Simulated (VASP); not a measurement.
# Si2W (I4/mmm) in VASP: single point with PBEsol

Aim: the single point of Si2W with PBEsol.

All numbers are computed with VASP 6.6.1; they aren't measurements. Logs are shortened: lines on timing, memory, paths and dates and some standing lists are left out, and cuts for length are marked.

## Step 1: The cell of the first run

It takes space group I4/mmm (No. 139, tetragonal). Conventional cell: a = 3.254 Å, b = 3.254 Å, c = 7.984 Å, α = 90.00°, β = 90.00°, γ = 90.00°. Within 3.5 Å of Si (site symmetry 4mm) lie 9 Si at 2.66 to 3.25 Å and 5 W at 2.66 Å. Within 3.5 Å of W (site symmetry 4/mmm) lie 10 Si at 2.66 Å and 4 W at 3.25 Å.

## Step 2: Single point, PBEsol (14.09 Å³/atom)

The input, INCAR:

```
SYSTEM = Si2W
ALGO = Normal ; EDIFF = 1E-7
ENCUT = 520 ; GGA = PS
ISIF = 2 ; ISMEAR = -1
LASPH = .True. ; LCHARG = .False.
LREAL = .False. ; LWAVE = .False.
NBANDS = 18 ; NELM = 100
PREC = Accurate ; SIGMA = 0.03
```

The input, KPOINTS:

```
k-points
0
Gamma
  18 18 18
  0 0 0
```

The input, POSCAR:

```
Si2W
1.0
   -1.6271340025      1.6271340025      3.9918480510
    1.6271340025     -1.6271340025      3.9918480510
    1.6271340025      1.6271340025     -3.9918480510
Si W
2 1
Direct
    0.3330000000      0.3330000000      0.0000000000
    0.6670000000      0.6670000000      0.0000000000
    0.0000000000      0.0000000000      0.0000000000
```

Potentials or basis: VASP PAW PBE potentials, release 64 (Si, W_sv).

On the command line:

```
> cat potpaw_PBE.64/Si/POTCAR potpaw_PBE.64/W_sv/POTCAR > POTCAR
> mpirun -np 1 vasp_std > vasp.out
```

OUTCAR:

```text
SYSTEM = Si2W
   EDIFF = 1E-7
   ENCUT = 520
   GGA = PS
   ISIF = 2
   ISMEAR = -1
   LASPH = .True.
   LREAL = .False.
   NELM = 100
   PREC = Accurate

 ion  position               nearest neighbor table
   1  0.333  0.333  0.000-   2 2.66   2 2.66   2 2.66   2 2.66   3 2.66   3 2.66   3 2.66   3 2.66
                             3 2.66   2 2.67
   2  0.667  0.667  0.000-   1 2.66   1 2.66   1 2.66   1 2.66   3 2.66   3 2.66   3 2.66   3 2.66
                             3 2.66   1 2.67
   3  0.000  0.000  0.000-   1 2.66   2 2.66   2 2.66   1 2.66   2 2.66   2 2.66   2 2.66   1 2.66
                             1 2.66   1 2.66

  LATTYP: Found a body centered tetragonal cell.
 ALAT       =     3.2542680050
 C/A-ratio  =     2.4533001246

  Lattice vectors:

 A1 = (  -1.6271340025,   1.6271340025,   3.9918480510)
 A2 = (   1.6271340025,  -1.6271340025,   3.9918480510)
 A3 = (   1.6271340025,   1.6271340025,  -3.9918480510)

Analysis of symmetry for initial positions (statically):
=====================================================================
 Subroutine PRICEL returns:
 Original cell was already a primitive cell.

 Routine SETGRP: Setting up the symmetry group for a
 body centered tetragonal supercell.

 Subroutine GETGRP returns: Found 16 space group operations
 (whereof 16 operations were pure point group operations)
 out of a pool of 16 trial point group operations.

The static configuration has the point symmetry D_4h.

Analysis of symmetry for dynamics (positions and initial velocities):
=====================================================================
 Subroutine PRICEL returns:
 Original cell was already a primitive cell.

 Routine SETGRP: Setting up the symmetry group for a
 body centered tetragonal supercell.

 Subroutine GETGRP returns: Found 16 space group operations
 (whereof 16 operations were pure point group operations)
 out of a pool of 16 trial point group operations.

The dynamic configuration has the point symmetry D_4h.

 Subroutine INISYM returns: Found 16 space group operations
 (whereof 16 operations are pure point group operations),
 and found     1 'primitive' translations

----------------------------------------------------------------------------------------

                                     Primitive cell

  volume of cell :      42.2747

  direct lattice vectors                    reciprocal lattice vectors
    -1.627134003  1.627134003  3.991848051     0.000000000  0.307288766  0.125255269
     1.627134003 -1.627134003  3.991848051     0.307288766  0.000000000  0.125255269
     1.627134003  1.627134003 -3.991848051     0.307288766  0.307288766  0.000000000

  length of vectors
     4.607600350  4.607600350  4.607600350     0.331836207  0.331836207  0.434571941

  position of ions in fractional coordinates (direct lattice)
     0.333000000  0.333000000  0.000000000
     0.667000000  0.667000000  0.000000000
     0.000000000  0.000000000  0.000000000

  ion indices of the primitive-cell ions
   primitive index   ion index
                 1           1
                 2           2
                 3           3

----------------------------------------------------------------------------------------

 KPOINTS: k-points

Automatic generation of k-mesh.
 Grid dimensions read from file:
 generate k-points for:   18   18   18

 Generating k-lattice:

  Cartesian coordinates                     Fractional coordinates (reciprocal lattice)
     0.000000000  0.017071598  0.006958626     0.055555556 -0.000000000  0.000000000
     0.017071598  0.000000000  0.006958626    -0.000000000  0.055555556  0.000000000
     0.017071598  0.017071598  0.000000000     0.000000000  0.000000000  0.055555556

  Length of vectors
     0.018435345  0.018435345  0.024142886

  Shift w.r.t. Gamma in fractional coordinates (k-lattice)
     0.000000000  0.000000000  0.000000000

 Subroutine IBZKPT returns following result:
 ===========================================

 Found    480 irreducible k-points:

 Following reciprocal coordinates:
            Coordinates               Weight
  0.000000  0.000000  0.000000      1.000000
  0.055556  0.000000 -0.000000      8.000000
  0.111111  0.000000 -0.000000      8.000000
  0.166667  0.000000  0.000000      8.000000
  0.222222 -0.000000  0.000000      8.000000
  0.277778 -0.000000  0.000000      8.000000
[... 16 lines left out ...]
 -0.277778  0.055556 -0.000000     16.000000
 -0.222222  0.055556 -0.000000     16.000000
 [... further k-points ...]
   k-points           NKPTS =    480   k-points in BZ     NKDIM =    480   number of bands    NBANDS=     18
   number of dos      NEDOS =    301   number of ions     NIONS =      3
   total plane-waves  NPLWV =  46656
   dimension x,y,z NGX =    36 NGY =   36 NGZ =   36
   dimension x,y,z NGXF=    72 NGYF=   72 NGZF=   72
   ions per type =               2   1
   NGX,Y,Z   is equivalent  to a cutoff of  12.99, 12.99, 12.99 a.u.
   NGXF,Y,Z  is equivalent  to a cutoff of  25.98, 25.98, 25.98 a.u.
 SYSTEM =  Si2W
   PREC   = accura    normal or accurate (medium, high low for compatibility)
   ISTART =      0    job   : 0-new  1-cont  2-samecut
   ICHARG =      2    charge: 1-file 2-atom 10-const
   ISPIN  =      1    spin polarized calculation?
   LNONCOLLINEAR =      F non collinear calculations
   LSORBIT =      F    spin-orbit coupling
   LASPH  =      T    aspherical Exc in radial PAW
   ENCUT  =  520.0 eV  38.22 Ry    6.18 a.u.   8.57  8.57  8.57*2*pi/ulx,y,z
   NELM   =    100;   NELMIN=  2; NELMDL= -5     # of ELM steps
   EDIFF  = 0.1E-06   stopping-criterion for ELM
   LREAL  =      F    real-space projection
   EDIFFG = 0.1E-05   stopping-criterion for IOM
   NSW    =      0    number of steps for IOM
   IBRION =     -1    ionic relax: 0-MD 1-quasi-New 2-CG
   NFREE  =      0    steps in history (QN), initial steepest desc. (CG)
   ISIF   =      2    stress and relaxation
   ISYM   =      2    0-nonsym 1-usesym 2-fastsym
   POTIM  = 0.5000    time-step for ionic-motion
   TEBEG  =    0.0;   TEEND  =   0.0 temperature during run
   PSTRESS=    0.0 pullay stress
   NELECT =      22.0000    total number of electrons
   NUPDOWN=      -1.0000    fix difference up-down
   EMIN   =  10.00;   EMAX   =-10.00  energy-range for DOS
   EFERMI =   0.00;   METHOD = LEGACY
   ISMEAR =    -1;   SIGMA  =   0.03  broadening in eV -4-tet -1-fermi 0-gaus
   EFERMI_NEDOS =   21; number of points for ismear=-14 and -15
   IALGO  =     38    algorithm
   IMIX   =      4    mixing-type and parameters
     AMIX     =   0.40;   BMIX     =  1.00
     AMIX_MAG =   1.60;   BMIX_MAG =  1.00
  volume/ion in A,a.u.               =      14.09        95.09
  Fermi-wavevector in a.u.,A,eV,Ry     =   1.316807  2.488405 23.592245  1.733981
  Thomas-Fermi vector in A             =   2.446893
   LORBIT       =      0    0 simple, 1 ext, 2 COOP (PROOUT), +10 PAW based schemes
   GGA     = PS    functional components
   LHFCALC =     F    Hartree Fock is set to
   AEXX    =    0.0000 exact exchange contribution
   IVDW    =     0    specifies the selected vdW correction
   LEPSILON=     F    determine dielectric tensor
   LRPA    =     F    only Hartree local field effects (RPA)
 non-spin polarized calculation
  energy-cutoff  :      520.00
  volume of cell :       42.27
 maximum number of plane-waves:      1159
   NGX = 17   NGY = 17   NGZ = 17

 number of electron      22.0000002 magnetization

 Free energy of the ion-electron system (eV)
  ---------------------------------------------------
  ext. energy  EPLUGINS =         0.00000000
  ---------------------------------------------------
  free energy    TOTEN  =       -26.55677993 eV

  energy without entropy =      -26.55601605  energy(sigma->0) =      -26.55639799

 E-fermi :  11.2303     XC(G=0): -12.3982

 val. band max:       11.2198174381   @ k =   0.2778   0.2222   0.2222
 cond. band min:      11.2687304122   @ k =  -0.3889  -0.4444   0.3333
 fundamental gap:      0.0489129741
 Fermi energy:        11.2302870895

 k-point     1 :       0.0000    0.0000    0.0000
  band No.  band energies     occupation
      1     -62.6742      2.00000
      2     -26.9099      2.00000
      3     -26.8813      2.00000
      4     -26.8813      2.00000
      5      -2.4819      2.00000
      6       4.6852      2.00000
[... 10 lines left out ...]
     17      16.5584      0.00000
     18      16.5584      0.00000

 k-point     2 :       0.0556    0.0000   -0.0000
  band No.  band energies     occupation
      1     -62.6741      2.00000
      2     -26.9095      2.00000
      3     -26.8870      2.00000
      4     -26.8808      2.00000
      5      -2.4252      2.00000
      6       4.6849      2.00000
[... 10 lines left out ...]
     17      16.5705      0.00000
     18      16.7947      0.00000

 k-point     3 :       0.1111    0.0000   -0.0000
  band No.  band energies     occupation
      1     -62.6736      2.00000
      2     -26.9082      2.00000
      3     -26.9033      2.00000
      4     -26.8793      2.00000
      5      -2.2564      2.00000
      6       4.6744      2.00000
[... 10 lines left out ...]
     17      16.6599      0.00000
     18      17.3756      0.00000

 k-point     4 :       0.1667    0.0000    0.0000
  band No.  band energies     occupation
      1     -62.6728      2.00000
      2     -26.9283      2.00000
      3     -26.9063      2.00000
      4     -26.8770      2.00000
      5      -1.9790      2.00000
      6       4.6203      2.00000
[... 10 lines left out ...]
     17      17.0087      0.00000
     18      18.1841      0.00000

 k-point     5 :       0.2222   -0.0000    0.0000
  band No.  band energies     occupation
      1     -62.6718      2.00000
      2     -26.9587      2.00000
      3     -26.9039      2.00000
      4     -26.8743      2.00000
      5      -1.5986      2.00000
      6       4.4558      2.00000
[... 10 lines left out ...]
     17      17.6386      0.00000
     18      19.1564      0.00000

 k-point     6 :       0.2778   -0.0000    0.0000
  band No.  band energies     occupation
      1     -62.6707      2.00000
      2     -26.9910      2.00000
      3     -26.9014      2.00000
      4     -26.8713      2.00000
      5      -1.1229      2.00000
      6       4.1103      2.00000
[... 10 lines left out ...]
     17      18.1445      0.00000
     18      19.8007      0.00000

 k-point     7 :       0.3333    0.0000    0.0000
  band No.  band energies     occupation
      1     -62.6697      2.00000
      2     -27.0211      2.00000
      3     -26.8990      2.00000
      4     -26.8686      2.00000
      5      -0.5622      2.00000
      6       3.5867      2.00000
[... 10 lines left out ...]
     17      18.0846      0.00000
     18      19.6513      0.00000

 k-point     8 :       0.3889    0.0000    0.0000
  band No.  band energies     occupation
      1     -62.6688      2.00000
      2     -27.0455      2.00000
      3     -26.8971      2.00000
      4     -26.8663      2.00000
      5       0.0710      2.00000
      6       2.9430      2.00000
[... 10 lines left out ...]
     17      17.8151      0.00000
     18      18.6274      0.00000
[... 229 lines left out ...]
     17      17.7587      0.00000
     18      17.9500      0.00000

 k-point    20 :      -0.4444    0.0556   -0.0000
  band No.  band energies     occupation
      1     -62.6681      2.00000
      2     -27.0606      2.00000
      3     -26.8950      2.00000
      4     -26.8703      2.00000
      5       0.7098      2.00000
      6       2.3445      2.00000
[... 10 lines left out ...]
     17      17.9076      0.00000
     18      18.4149      0.00000

 k-point    21 :      -0.3889    0.0556    0.0000
  band No.  band energies     occupation
      1     -62.6687      2.00000
      2     -27.0447      2.00000
      3     -26.8962      2.00000
      4     -26.8717      2.00000
      5       0.0257      2.00000
      6       3.0562      2.00000
[... 10 lines left out ...]
     17      18.0565      0.00000
     18      19.3031      0.00000

 k-point    22 :      -0.3333    0.0556   -0.0000
  band No.  band energies     occupation
      1     -62.6695      2.00000
      2     -27.0203      2.00000
      3     -26.8980      2.00000
      4     -26.8740      2.00000
      5      -0.5985      2.00000
      6       3.7266      2.00000
[... 10 lines left out ...]
     17      18.2018      0.00000
     18      19.2328      0.00000

 k-point    23 :      -0.2778    0.0556   -0.0000
  band No.  band energies     occupation
      1     -62.6705      2.00000
      2     -26.9903      2.00000
      3     -26.9003      2.00000
      4     -26.8768      2.00000
      5      -1.1471      2.00000
      6       4.3146      2.00000
[... 10 lines left out ...]
     17      17.9616      0.00000
     18      19.0557      0.00000

 k-point    24 :      -0.2222    0.0556   -0.0000
  band No.  band energies     occupation
      1     -62.6716      2.00000
      2     -26.9581      2.00000
      3     -26.9029      2.00000
      4     -26.8798      2.00000
      5      -1.6083      2.00000
      6       4.7267      2.00000
[... 10 lines left out ...]
     17      17.2969      0.00000
     18      19.2047      0.00000

 [... further k-points ...]

------------------------ aborting loop because EDIFF is reached ----------------------------------------

  FORCE on cell =-STRESS in cart. coord.  units (eV):
  Direction    XX          YY          ZZ          XY          YZ          ZX
  --------------------------------------------------------------------------------------
  -------------------------------------------------------------------------------------
  Total       -2.6378397     -2.6378397     -3.5752218      0.0000000      0.0000000     -0.0000000
  in kB      -99.9719943    -99.9719943   -135.4980148      0.0000000      0.0000000     -0.0000000
  external PRESSURE =    -111.8140012 kB  Pullay stress =       0.0000000 kB

 VOLUME and BASIS-vectors are now :
 -----------------------------------------------------------------------------
  energy-cutoff  :      520.00
  volume of cell :       42.27
      direct lattice vectors                 reciprocal lattice vectors
    -1.627134003  1.627134003  3.991848051     0.000000000  0.307288766  0.125255269
     1.627134003 -1.627134003  3.991848051     0.307288766  0.000000000  0.125255269
     1.627134003  1.627134003 -3.991848051     0.307288766  0.307288766  0.000000000

 POSITION                                       TOTAL-FORCE (eV/Angst)
 -----------------------------------------------------------------------------------
      0.00000      0.00000      2.65857         0.000000      0.000000      0.346076
      0.00000      0.00000      5.32513        -0.000000     -0.000000     -0.346076
      0.00000      0.00000      0.00000        -0.000000     -0.000000     -0.000000
 -----------------------------------------------------------------------------------
    total drift:                                0.000000      0.000000     -0.000000

  FREE ENERGIE OF THE ION-ELECTRON SYSTEM (eV)
  ---------------------------------------------------
  free  energy   TOTEN  =       -26.5567799294 eV

  energy  without entropy=      -26.5560160465  energy(sigma->0) =      -26.55639799
```

Wall time 6.6 min (1 thread of Intel Xeon 8481C, shared host); peak memory 0.48 GiB.

What came out:

```yaml
Free_energy: -26.5568 eV
Pressure: -11.2 GPa
Largest_force: 0.346 eV/Å
Band_gap_on_the_k_mesh: zero (bands 11 and 12 overlap by 1.28 eV)
```

Forces on the atoms (eV/Å):
```
Si   0.000  0.000  0.346
Si   0.000  0.000 -0.346
W    0.000  0.000  0.000
```

Caveat: the cell stands under tension; the PAW data sets were made with another functional, which shifts forces and pressure a little; spin-orbit coupling is left out, which moves the levels of the heavy elements.

The gap in the log of VASP goes by the Fermi energy; the results here count the filled bands.